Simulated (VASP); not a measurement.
# MnFe2N2 (P-3m1) in VASP: single point with PBE

Aim: the single point of MnFe2N2 with PBE.

All numbers are computed with VASP 6.6.1; they aren't measurements. Logs are shortened: lines on timing, memory, paths and dates and some standing lists are left out, and cuts for length are marked.

## 1. The cell of the first run

Symmetry: P-3m1, No. 164, trigonal system. Conventional cell: a = 2.894 Å, b = 2.894 Å, c = 6.294 Å, α = 90.00°, β = 90.00°, γ = 120.00°. Fe (site symmetry 3m) has 3 N at 1.85 Å within 2.5 Å. Mn (site symmetry -3m) has 6 N at 2.12 Å and 6 Fe at 2.68 Å and 6 Mn at 2.89 Å within 2.9 Å. Within 2.5 Å of N (site symmetry 3m) lie 3 Fe at 1.85 Å and 3 Mn at 2.12 Å.

## 2. Single point, PBE, collinear spin, ferromagnetic start

File INCAR:

```
SYSTEM = MnFe2N2
  PREC = Accurate
  ENCUT = 700
  EDIFF = 1E-6
  ISMEAR = -1
  SIGMA = 0.05
  LREAL = .FALSE.
  LASPH = .TRUE.
  NELM = 200
  ALGO = Normal
  ISIF = 2
  LWAVE = .FALSE.
  LCHARG = .TRUE.
  ISPIN = 2
  MAGMOM = 3 3 4 0 0
  LORBIT = 11
  LMAXMIX = 4
  GGA = PE
  LELF = .TRUE.
  LVHAR = .TRUE.
  NBANDS = 40
  GGA_COMPAT = .FALSE.
```

File KPOINTS:

```
Automatic mesh
0
G
  11 11 4
  0 0 0
```

File POSCAR:

```
MnFe2N2
1.0
    2.8941413859      0.0000000000      0.0000000000
   -1.4470706929      2.5063999623      0.0000000000
    0.0000000000      0.0000000000      6.2943681112
Fe Mn N
2 1 2
Direct
    0.3333333333      0.6666666667      0.8328020000
    0.6666666667      0.3333333333      0.1671980000
    0.0000000000      0.0000000000      0.5000000000
    0.3333333333      0.6666666667      0.2931870000
    0.6666666667      0.3333333333      0.7068130000
```

Potentials or basis: VASP PAW PBE potentials, release 64 (Fe_sv, Mn_sv, N).

Run with:

```
> cat potpaw_PBE.64/Fe_sv/POTCAR potpaw_PBE.64/Mn_sv/POTCAR potpaw_PBE.64/N/POTCAR > POTCAR
> mpirun -np 1 vasp_std > vasp.out
```

OUTCAR:

```text
SYSTEM = MnFe2N2
   PREC = Accurate
   ENCUT = 700
   EDIFF = 1E-6
   ISMEAR = -1
   LREAL = .FALSE.
   LASPH = .TRUE.
   NELM = 200
   ISIF = 2
   ISPIN = 2
   LORBIT = 11
   GGA = PE

 ion  position               nearest neighbor table
   1  0.333  0.667  0.833-   5 1.85   5 1.85   5 1.85
   2  0.667  0.333  0.167-   4 1.85   4 1.85   4 1.85
   3  0.000  0.000  0.500-   4 2.12   5 2.12   4 2.12   5 2.12   5 2.12   4 2.12
   4  0.333  0.667  0.293-   2 1.85   2 1.85   2 1.85   3 2.12   3 2.12   3 2.12
   5  0.667  0.333  0.707-   1 1.85   1 1.85   1 1.85   3 2.12   3 2.12   3 2.12

  LATTYP: Found a hexagonal cell.
 ALAT       =     2.8941413859
 C/A-ratio  =     2.1748654512

  Lattice vectors:

 A1 = (   2.8941413859,   0.0000000000,   0.0000000000)
 A2 = (  -1.4470706929,   2.5063999623,   0.0000000000)
 A3 = (   0.0000000000,   0.0000000000,   6.2943681112)

Analysis of symmetry for initial positions (statically):
=====================================================================
 Subroutine PRICEL returns:
 Original cell was already a primitive cell.

 Routine SETGRP: Setting up the symmetry group for a
 hexagonal supercell.

 Subroutine GETGRP returns: Found 12 space group operations
 (whereof 12 operations were pure point group operations)
 out of a pool of 24 trial point group operations.

The static configuration has the point symmetry D_3d.

Analysis of symmetry for dynamics (positions and initial velocities):
=====================================================================
 Subroutine PRICEL returns:
 Original cell was already a primitive cell.

 Routine SETGRP: Setting up the symmetry group for a
 hexagonal supercell.

 Subroutine GETGRP returns: Found 12 space group operations
 (whereof 12 operations were pure point group operations)
 out of a pool of 24 trial point group operations.

The dynamic configuration has the point symmetry D_3d.

Analysis of structural, dynamic, and magnetic symmetry:
=====================================================================
 Subroutine PRICEL returns:
 Original cell was already a primitive cell.

 Routine SETGRP: Setting up the symmetry group for a
 hexagonal supercell.

 Subroutine GETGRP returns: Found 12 space group operations
 (whereof 12 operations were pure point group operations)
 out of a pool of 24 trial point group operations.

The overall configuration has the point symmetry D_3d.

 Subroutine INISYM returns: Found 12 space group operations
 (whereof 12 operations are pure point group operations),
 and found     1 'primitive' translations

----------------------------------------------------------------------------------------

                                     Primitive cell

  volume of cell :      45.6586

  direct lattice vectors                    reciprocal lattice vectors
     2.894141386  0.000000000  0.000000000     0.345525621  0.199489310  0.000000000
    -1.447070693  2.506399962  0.000000000     0.000000000  0.398978621  0.000000000
     0.000000000  0.000000000  6.294368111     0.000000000  0.000000000  0.158872183

  length of vectors
     2.894141386  2.894141386  6.294368111     0.398978621  0.398978621  0.158872183

  position of ions in fractional coordinates (direct lattice)
     0.333333333  0.666666667  0.832802000
     0.666666667  0.333333333  0.167198000
     0.000000000  0.000000000  0.500000000
     0.333333333  0.666666667  0.293187000
     0.666666667  0.333333333  0.706813000

  ion indices of the primitive-cell ions
   primitive index   ion index
                 1           1
                 2           2
                 3           3
                 4           4
                 5           5

----------------------------------------------------------------------------------------

 KPOINTS: Automatic mesh

Automatic generation of k-mesh.
 Grid dimensions read from file:
 generate k-points for:   11   11    4

 Generating k-lattice:

  Cartesian coordinates                     Fractional coordinates (reciprocal lattice)
     0.031411420  0.018135392  0.000000000     0.090909091  0.000000000  0.000000000
     0.000000000  0.036270784  0.000000000     0.000000000  0.090909091  0.000000000
     0.000000000  0.000000000  0.039718046     0.000000000  0.000000000  0.250000000

  Length of vectors
     0.036270784  0.036270784  0.039718046

  Shift w.r.t. Gamma in fractional coordinates (k-lattice)
     0.000000000  0.000000000  0.000000000

 Subroutine IBZKPT returns following result:
 ===========================================

 Found     58 irreducible k-points:

 Following reciprocal coordinates:
            Coordinates               Weight
  0.000000  0.000000  0.000000      1.000000
  0.090909  0.000000  0.000000      6.000000
  0.181818  0.000000  0.000000      6.000000
  0.272727  0.000000  0.000000      6.000000
  0.363636  0.000000  0.000000      6.000000
  0.454545  0.000000  0.000000      6.000000
[... 16 lines left out ...]
  0.000000  0.272727  0.250000      6.000000
  0.363636  0.000000  0.250000      6.000000
 [... further k-points ...]
   k-points           NKPTS =     58   k-points in BZ     NKDIM =     58   number of bands    NBANDS=     40
   number of dos      NEDOS =    301   number of ions     NIONS =      5
   total plane-waves  NPLWV =  42336
   dimension x,y,z NGX =    28 NGY =   28 NGZ =   54
   dimension x,y,z NGXF=    56 NGYF=   56 NGZF=  108
   ions per type =               2   1   2
   NGX,Y,Z   is equivalent  to a cutoff of  16.08, 16.08, 14.26 a.u.
   NGXF,Y,Z  is equivalent  to a cutoff of  32.17, 32.17, 28.52 a.u.
 SYSTEM =  MnFe2N2
   PREC   = accura    normal or accurate (medium, high low for compatibility)
   ISTART =      0    job   : 0-new  1-cont  2-samecut
   ICHARG =      2    charge: 1-file 2-atom 10-const
   ISPIN  =      2    spin polarized calculation?
   LNONCOLLINEAR =      F non collinear calculations
   LSORBIT =      F    spin-orbit coupling
   LASPH  =      T    aspherical Exc in radial PAW
   ENCUT  =  700.0 eV  51.45 Ry    7.17 a.u.   6.24  6.24 13.58*2*pi/ulx,y,z
   NELM   =    200;   NELMIN=  2; NELMDL= -5     # of ELM steps
   EDIFF  = 0.1E-05   stopping-criterion for ELM
   LREAL  =      F    real-space projection
   EDIFFG = 0.1E-04   stopping-criterion for IOM
   NSW    =      0    number of steps for IOM
   IBRION =     -1    ionic relax: 0-MD 1-quasi-New 2-CG
   NFREE  =      0    steps in history (QN), initial steepest desc. (CG)
   ISIF   =      2    stress and relaxation
   ISYM   =      2    0-nonsym 1-usesym 2-fastsym
   POTIM  = 0.5000    time-step for ionic-motion
   TEBEG  =    0.0;   TEEND  =   0.0 temperature during run
   PSTRESS=    0.0 pullay stress
   NELECT =      57.0000    total number of electrons
   NUPDOWN=      -1.0000    fix difference up-down
   EMIN   =  10.00;   EMAX   =-10.00  energy-range for DOS
   EFERMI =   0.00;   METHOD = LEGACY
   ISMEAR =    -1;   SIGMA  =   0.05  broadening in eV -4-tet -1-fermi 0-gaus
   EFERMI_NEDOS =   21; number of points for ismear=-14 and -15
   IALGO  =     38    algorithm
   IMIX   =      4    mixing-type and parameters
     AMIX     =   0.40;   BMIX     =  1.00
     AMIX_MAG =   1.60;   BMIX_MAG =  1.00
  volume/ion in A,a.u.               =       9.13        61.62
  Fermi-wavevector in a.u.,A,eV,Ry     =   1.762757  3.331127 42.277533  3.107311
  Thomas-Fermi vector in A             =   2.831067
   LORBIT       =     11    0 simple, 1 ext, 2 COOP (PROOUT), +10 PAW based schemes
   GGA     = PE    functional components
   LHFCALC =     F    Hartree Fock is set to
   AEXX    =    0.0000 exact exchange contribution
   IVDW    =     0    specifies the selected vdW correction
   LEPSILON=     F    determine dielectric tensor
   LRPA    =     F    only Hartree local field effects (RPA)
 spin polarized calculation
  energy-cutoff  :      700.00
  volume of cell :       45.66
 maximum number of plane-waves:      1947
 NGX is ok and might be reduce to    28

 number of electron      57.0000000 magnetization      10.0000000

 number of electron      57.0000013 magnetization       2.7577005

 Free energy of the ion-electron system (eV)
  ---------------------------------------------------
  ext. energy  EPLUGINS =         0.00000000
  ---------------------------------------------------
  free energy    TOTEN  =       -42.50916255 eV

  energy without entropy =      -42.48162998  energy(sigma->0) =      -42.49539627

 E-fermi :  12.3300     XC(G=0): -13.5697

 val. band max:       12.3154766807   @ k =   0.2727   0.1818   0.5000
 cond. band min:      12.3307786068   @ k =   0.2727   0.0000   0.2500
 fundamental gap:      0.0153019261
 Fermi energy:        12.3300225154

 spin component 1

 k-point     1 :       0.0000    0.0000    0.0000
  band No.  band energies     occupation
      1     -74.8996      1.00000
      2     -74.8832      1.00000
      3     -68.9071      1.00000
      4     -41.0279      1.00000
      5     -41.0279      1.00000
      6     -41.0078      1.00000
[... 32 lines left out ...]
     39      24.5964      0.00000
     40      25.1042      0.00000

 k-point     2 :       0.0909    0.0000    0.0000
  band No.  band energies     occupation
      1     -74.8985      1.00000
      2     -74.8827      1.00000
      3     -68.9059      1.00000
      4     -41.0360      1.00000
      5     -41.0302      1.00000
      6     -41.0158      1.00000
[... 935 lines left out ...]
     39      22.5687      0.00000
     40      23.8623      0.00000

 k-point    24 :       0.3636    0.0000    0.2500
  band No.  band energies     occupation
      1     -74.8878      1.00000
      2     -74.8794      1.00000
      3     -68.8948      1.00000
      4     -41.1100      1.00000
      5     -41.0912      1.00000
      6     -41.0514      1.00000
[... 32 lines left out ...]
     39      22.5214      0.00000
     40      23.7401      0.00000

 [... further k-points ...]

 spin component 2

 k-point     1 :       0.0000    0.0000    0.0000
  band No.  band energies     occupation
      1     -74.7640      1.00000
      2     -74.7475      1.00000
      3     -66.0095      1.00000
      4     -40.8985      1.00000
      5     -40.8985      1.00000
      6     -40.8784      1.00000
[... 32 lines left out ...]
     39      25.1288      0.00000
     40      25.1600      0.00000

 k-point     2 :       0.0909    0.0000    0.0000
  band No.  band energies     occupation
      1     -74.7629      1.00000
      2     -74.7470      1.00000
      3     -66.0081      1.00000
      4     -40.9066      1.00000
      5     -40.9008      1.00000
      6     -40.8864      1.00000
[... 935 lines left out ...]
     39      22.6875      0.00000
     40      24.2123      0.00000

 k-point    24 :       0.3636    0.0000    0.2500
  band No.  band energies     occupation
      1     -74.7521      1.00000
      2     -74.7436      1.00000
      3     -65.9957      1.00000
      4     -40.9809      1.00000
      5     -40.9623      1.00000
      6     -40.9221      1.00000
[... 32 lines left out ...]
     39      23.0064      0.00000
     40      24.0006      0.00000

 [... further k-points ...]

------------------------ aborting loop because EDIFF is reached ----------------------------------------

  FORCE on cell =-STRESS in cart. coord.  units (eV):
  Direction    XX          YY          ZZ          XY          YZ          ZX
  --------------------------------------------------------------------------------------
  -------------------------------------------------------------------------------------
  Total       -0.8304300     -0.8304300     -0.7887920     -0.0000000     -0.0000000      0.0000000
  in kB      -29.1401197    -29.1401197    -27.6790280     -0.0000000     -0.0000000      0.0000000
  external PRESSURE =     -28.6530891 kB  Pullay stress =       0.0000000 kB

 VOLUME and BASIS-vectors are now :
 -----------------------------------------------------------------------------
  energy-cutoff  :      700.00
  volume of cell :       45.66
      direct lattice vectors                 reciprocal lattice vectors
     2.894141386  0.000000000  0.000000000     0.345525621  0.199489310  0.000000000
    -1.447070693  2.506399962  0.000000000     0.000000000  0.398978621  0.000000000
     0.000000000  0.000000000  6.294368111     0.000000000  0.000000000  0.158872183

 POSITION                                       TOTAL-FORCE (eV/Angst)
 -----------------------------------------------------------------------------------
     -0.00000      1.67093      5.24196        -0.000000     -0.000000     -0.058708
      1.44707      0.83547      1.05241         0.000000      0.000000      0.058708
      0.00000      0.00000      3.14718         0.000000      0.000000      0.000000
     -0.00000      1.67093      1.84543        -0.000000      0.000000      0.044078
      1.44707      0.83547      4.44894         0.000000     -0.000000     -0.044078
 -----------------------------------------------------------------------------------
    total drift:                                0.000000      0.000000      0.000000

  FREE ENERGIE OF THE ION-ELECTRON SYSTEM (eV)
  ---------------------------------------------------
  free  energy   TOTEN  =       -42.5091625500 eV

  energy  without entropy=      -42.4816299804  energy(sigma->0) =      -42.49539627

 total charge

# of ion       s       p       d       tot
------------------------------------------
    1        2.158   6.045   5.657  13.861
    2        2.158   6.045   5.657  13.861
    3        2.139   6.053   4.758  12.951
    4        1.243   2.446   0.000   3.689
    5        1.243   2.446   0.000   3.689
--------------------------------------------------
tot          8.942  23.035  16.073  48.050

 magnetization (x)

# of ion       s       p       d       tot
------------------------------------------
    1        0.001  -0.002   0.114   0.113
    2        0.001  -0.002   0.114   0.113
    3        0.009   0.008   2.499   2.517
    4        0.001  -0.029   0.000  -0.028
    5        0.001  -0.029   0.000  -0.028
--------------------------------------------------
tot          0.012  -0.053   2.727   2.686
```

Run time: 5.5 min. Hardware: 1 thread of Intel Xeon Platinum 8488C (Sapphire Rapids), shared host; peak memory 0.39 GiB.

Results:

- Free energy: -42.5092 eV
- Pressure: -2.9 GPa
- Largest force: 0.059 eV/Å
- Net moment: 2.76 μB per cell
- Site moments: Fe +0.11; Mn +2.52; N -0.03 μB
- Valence electrons inside the program's atomic spheres: Fe 13.86; Mn 12.95; N 3.69

Forces in eV/Å, atoms in the order of the input:
```
Fe   0.000  0.000 -0.059
Fe   0.000  0.000  0.059
Mn   0.000  0.000  0.000
N    0.000  0.000  0.044
N    0.000  0.000 -0.044
```

Stress tensor (GPa, compression positive):
```
-2.91  0.00  0.00
 0.00 -2.91  0.00
 0.00  0.00 -2.77
```

Caveat: the run started ferromagnetic, and an antiferromagnetic order may lie lower in energy.
